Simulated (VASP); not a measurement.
# LiH5 (Cmmm) in VASP: relaxation of cell and atoms with PBE

Aim: the relaxation of cell and atoms of LiH5 with PBE.

Everything below comes from runs of VASP 6.6.1. Logs are shortened: lines on timing, memory, paths and dates and some standing lists are left out, and cuts for length are marked.

### Step 1. The cell of the first run

The structure is orthorhombic, space group Cmmm (No. 65). The conventional cell has a = 2.174 Å, b = 9.223 Å, c = 3.600 Å, α = 90.00°, β = 90.00°, γ = 90.00°. Within 2.8 Å of Li (site symmetry mmm) lie 16 H at 2.10 to 2.70 Å and 2 Li at 2.17 Å. H (site symmetry m) has 2 H at 1.09 Å within 1.5 Å. Within 2.8 Å of H (site symmetry mmm) lie 4 Li at 2.10 Å and 14 H at 2.17 to 2.71 Å.

The cell was generated, and may not be a known phase.

### Step 2. Relaxation of cell and atoms, PBE

The input, INCAR:

```
ALGO = Normal
EDIFF = 1E-7
EDIFFG = -0.01
ENCUT = 750
GGA = PE
GGA_COMPAT = F
IBRION = 2
ISIF = 3
ISMEAR = 0
LASPH = T
LCHARG = F
LREAL = F
LWAVE = F
NELM = 120
NELMIN = 4
NSW = 100
PREC = Accurate
SIGMA = 0.1
```

The input, KPOINTS:

```
k-points
0
Gamma
  18 18 10
```

The input, POSCAR:

```
LiH5
1.0
    1.0870403683     -4.6117355490      0.0000000000
    1.0870403683      4.6117355490      0.0000000000
    0.0000000000      0.0000000000      3.5996938620
Li H
1 5
Direct
    0.5000000000      0.5000000000      0.5000000000
    0.7514216159      0.2485783841      0.7571951777
    0.2485783841      0.7514216159      0.2428048223
    0.2485783841      0.7514216159      0.7571951777
    0.7514216159      0.2485783841      0.2428048223
    0.0000000000      0.0000000000      0.0000000000
```

Potentials or basis: VASP PAW PBE potentials, release 64 (Li_sv, H).

Command:

```bash
cat potpaw_PBE.64/Li_sv/POTCAR potpaw_PBE.64/H/POTCAR > POTCAR
mpirun -np 1 vasp_std > vasp.out
```

OUTCAR:

```text
EDIFF = 1E-7
   EDIFFG = -0.01
   ENCUT = 750
   GGA = PE
   IBRION = 2
   ISIF = 3
   ISMEAR = 0
   LASPH = T
   LREAL = F
   NELM = 120
   NELMIN = 4
   NSW = 100
   PREC = Accurate

 ion  position               nearest neighbor table
   1  0.500  0.500  0.500-
   2  0.751  0.249  0.757-
   3  0.249  0.751  0.243-
   4  0.249  0.751  0.757-
   5  0.751  0.249  0.243-
   6  0.000  0.000  0.000-

  LATTYP: Found a base centered orthorhombic cell.
 ALAT       =     2.1740807366
 B/A-ratio  =     4.2424694459
 C/A-ratio  =     1.6557314553

  Lattice vectors:

 A1 = (   1.0870403683,  -4.6117355490,   0.0000000000)
 A2 = (   1.0870403683,   4.6117355490,   0.0000000000)
 A3 = (   0.0000000000,   0.0000000000,   3.5996938620)

Analysis of symmetry for initial positions (statically):
=====================================================================
 Subroutine PRICEL returns:
 Original cell was already a primitive cell.

 Routine SETGRP: Setting up the symmetry group for a
 base centered orthorhombic supercell.

 Subroutine GETGRP returns: Found  8 space group operations
 (whereof  8 operations were pure point group operations)
 out of a pool of  8 trial point group operations.

The static configuration has the point symmetry D_2h.

Analysis of symmetry for dynamics (positions and initial velocities):
=====================================================================
 Subroutine PRICEL returns:
 Original cell was already a primitive cell.

 Routine SETGRP: Setting up the symmetry group for a
 base centered orthorhombic supercell.

 Subroutine GETGRP returns: Found  8 space group operations
 (whereof  8 operations were pure point group operations)
 out of a pool of  8 trial point group operations.

The dynamic configuration has the point symmetry D_2h.

 Subroutine INISYM returns: Found  8 space group operations
 (whereof  8 operations are pure point group operations),
 and found     1 'primitive' translations

----------------------------------------------------------------------------------------

                                     Primitive cell

  volume of cell :      36.0916

  direct lattice vectors                    reciprocal lattice vectors
     1.087040368 -4.611735549  0.000000000     0.459964519 -0.108419053  0.000000000
     1.087040368  4.611735549  0.000000000     0.459964519  0.108419053  0.000000000
[... 107 lines left out ...]
   EFERMI =   0.00;   METHOD = LEGACY
   ISMEAR =     0;   SIGMA  =   0.10  broadening in eV -4-tet -1-fermi 0-gaus
   EFERMI_NEDOS =   21; number of points for ismear=-14 and -15
   IALGO  =     38    algorithm
   IMIX   =      4    mixing-type and parameters
     AMIX     =   0.40;   BMIX     =  1.00
     AMIX_MAG =   1.60;   BMIX_MAG =  1.00
  volume/ion in A,a.u.               =       6.02        40.59
  Fermi-wavevector in a.u.,A,eV,Ry     =   0.990763  1.872270 13.355623  0.981611
  Thomas-Fermi vector in A             =   2.122456
   LORBIT       =      0    0 simple, 1 ext, 2 COOP (PROOUT), +10 PAW based schemes
   GGA     = PE    functional components
   LHFCALC =     F    Hartree Fock is set to
   AEXX    =    0.0000 exact exchange contribution
   IVDW    =     0    specifies the selected vdW correction
   LEPSILON=     F    determine dielectric tensor
   LRPA    =     F    only Hartree local field effects (RPA)
 conjugate gradient relaxation of ions
 non-spin polarized calculation
 Gauss-broadening in eV      SIGMA  =   0.10
  energy-cutoff  :      750.00
  volume of cell :       36.09
 maximum number of plane-waves:      1708
   NGX = 21   NGY = 21   NGZ = 17

--------------------------------------- Ionic step        1  -------------------------------------------

 number of electron       7.9999997 magnetization

 Free energy of the ion-electron system (eV)
  ---------------------------------------------------
  ext. energy  EPLUGINS =         0.00000000
  ---------------------------------------------------
  free energy    TOTEN  =       -16.14602878 eV

  energy without entropy =      -16.14342715  energy(sigma->0) =      -16.14472796

------------------------ aborting loop because EDIFF is reached ----------------------------------------

  FORCE on cell =-STRESS in cart. coord.  units (eV):
  Direction    XX          YY          ZZ          XY          YZ          ZX
  --------------------------------------------------------------------------------------
  -------------------------------------------------------------------------------------
  Total       -0.1322258      0.0318527      0.0787183      0.0000000      0.0000000      0.0000000
  in kB       -5.8697725      1.4140054      3.4944625      0.0000000      0.0000000      0.0000000
  external PRESSURE =      -0.3204349 kB  Pullay stress =       0.0000000 kB
[... 67 lines left out ...]
--------------------------------------- Ionic step        3  -------------------------------------------

 number of electron       7.9999997 magnetization

 Free energy of the ion-electron system (eV)
  ---------------------------------------------------
  ext. energy  EPLUGINS =         0.00000000
  ---------------------------------------------------
  free energy    TOTEN  =       -16.14636373 eV

  energy without entropy =      -16.14375074  energy(sigma->0) =      -16.14505723

 E-fermi :   0.6952     XC(G=0):  -8.4782

 val. band max:        0.6738007416   @ k =   0.2222   0.1667   0.0000
 cond. band min:       0.7000396816   @ k =   0.4444  -0.0000   0.5000
 fundamental gap:      0.0262389400
 Fermi energy:         0.6951722717

 k-point     1 :       0.0000    0.0000    0.0000
  band No.  band energies     occupation
      1     -46.4672      2.00000
      2     -11.1903      2.00000
      3      -4.3469      2.00000
      4      -3.1188      2.00000
      5       1.5662      0.00000
      6       5.9256      0.00000
      7       6.8717      0.00000
      8      11.3230      0.00000
[... 243 lines left out ...]
 k-point    24 :      -0.2222    0.0556    0.0000
  band No.  band energies     occupation
      1     -46.4253      2.00000
      2     -10.3002      2.00000
      3      -3.4646      2.00000
      4      -2.7063      2.00000
      5       2.9848      0.00000
      6       6.5992      0.00000
      7       7.5311      0.00000
      8      10.4582      0.00000

 [... further k-points ...]

------------------------ aborting loop because EDIFF is reached ----------------------------------------

  FORCE on cell =-STRESS in cart. coord.  units (eV):
  Direction    XX          YY          ZZ          XY          YZ          ZX
  --------------------------------------------------------------------------------------
  -------------------------------------------------------------------------------------
  Total        0.0405958      0.0190742      0.0509091      0.0000000      0.0000000      0.0000000
  in kB        1.8031448      0.8472171      2.2612306      0.0000000      0.0000000      0.0000000
  external PRESSURE =       1.6371975 kB  Pullay stress =       0.0000000 kB
[... 21 lines left out ...]
  FREE ENERGIE OF THE ION-ELECTRON SYSTEM (eV)
  ---------------------------------------------------
  free  energy   TOTEN  =       -16.1463637279 eV

  energy  without entropy=      -16.1437507361  energy(sigma->0) =      -16.14505723

 reached required accuracy - stopping structural energy minimisation
```

OSZICAR:

```text
N       E                     dE             d eps       ncg     rms          rms(c)
DAV:   1     0.483588821820E+00    0.48359E+00   -0.43778E+03  8736   0.114E+03
DAV:   2    -0.155627838765E+02   -0.16046E+02   -0.15421E+02 12056   0.928E+01
DAV:   3    -0.164288929292E+02   -0.86611E+00   -0.86570E+00 11072   0.286E+01
[... 19 lines left out ...]
DAV:   1    -0.161463594591E+02   -0.15085E-03   -0.95665E-03  9800   0.113E+00    0.693E-02
DAV:   2    -0.161463555439E+02    0.39152E-05   -0.18085E-04 12568   0.112E-01    0.399E-02
DAV:   3    -0.161463617998E+02   -0.62559E-05   -0.51683E-06 12584   0.212E-02    0.176E-02
DAV:   4    -0.161463637617E+02   -0.19619E-05   -0.18238E-06 12584   0.122E-02    0.126E-03
DAV:   5    -0.161463637279E+02    0.33779E-07   -0.15176E-07  8864   0.297E-03
   3 F= -.16146364E+02 E0= -.16145057E+02  d E =-.334945E-03
```

Wall time 15 min (1 thread of Oxide Virtual Turin-like, shared host); peak memory 0.38 GiB.

What came out:

```yaml
Free_energy: -16.1464 eV
Relaxed_volume: 6.01 Å³/atom
Relaxed_cell: a = 4.741 Å, b = 4.741 Å, c = 3.607 Å, α = 90.00°, β = 90.00°, γ = 153.58°
Space_group_after_relaxing_to_0.1_Å: Cmmm (No. 65)
Energy_gained_by_relaxing: 0.1 meV/atom
Ionic_steps: 3
Pressure_after_relaxing: 0.2 GPa
Band_gap_on_the_k_mesh: zero (bands 4 and 5 overlap by 1.67 eV)
```

The path:
| step | energy change (eV) | largest force (eV/Å) | pressure (GPa) | volume (Å³) |
| --- | --- | --- | --- | --- |
| 1 | 0.0000 | 0.0086 | -0.03 | 36.09 |
| 2 | -0.0002 | 0.0060 | 0.03 | 36.09 |
| 3 | -0.0003 | 0.0003 | 0.16 | 36.07 |

Final structure:
```yaml
crystal:
  lattice:
    - [1.08336, -4.61549, 0.00000]
    - [1.08336, 4.61549, 0.00000]
    - [0.00000, 0.00000, 3.60694]
  atoms:
    - { symbol: Li, position: [0.50000, 0.50000, 0.50000] }
    - { symbol: H, position: [0.75150, 0.24850, 0.75749] }
    - { symbol: H, position: [0.24850, 0.75150, 0.24251] }
    - { symbol: H, position: [0.24850, 0.75150, 0.75749] }
    - { symbol: H, position: [0.75150, 0.24850, 0.24251] }
    - { symbol: H, position: [0.00000, 0.00000, 0.00000] }
```

Levels at points of the mesh, in eV from the Fermi level:
```csv
k point,band 1,band 2,band 3,band 4,band 5,band 6,band 7,band 8
"(0.00, 0.00, 0.00)",-47.16,-11.89,-5.04,-3.81,0.87,5.23,6.18,10.63
"(0.50, 0.00, 0.00)",-46.99,-4.14,-3.90,-0.42,2.79,2.79,6.86,7.88
"(0.50, 0.50, 0.00)",-47.16,-11.78,-4.98,-4.94,4.91,5.18,5.30,6.81
"(0.00, 0.00, 0.50)",-47.16,-9.64,-9.25,-3.61,2.89,3.57,4.82,14.64
"(0.50, 0.00, 0.50)",-46.99,-1.81,-1.60,-1.52,-1.35,1.19,3.77,6.76
"(0.50, 0.50, 0.50)",-47.16,-9.41,-9.25,-4.57,1.23,6.95,9.93,10.02
```

The gap in the log of VASP goes by the Fermi energy; the results here count the filled bands.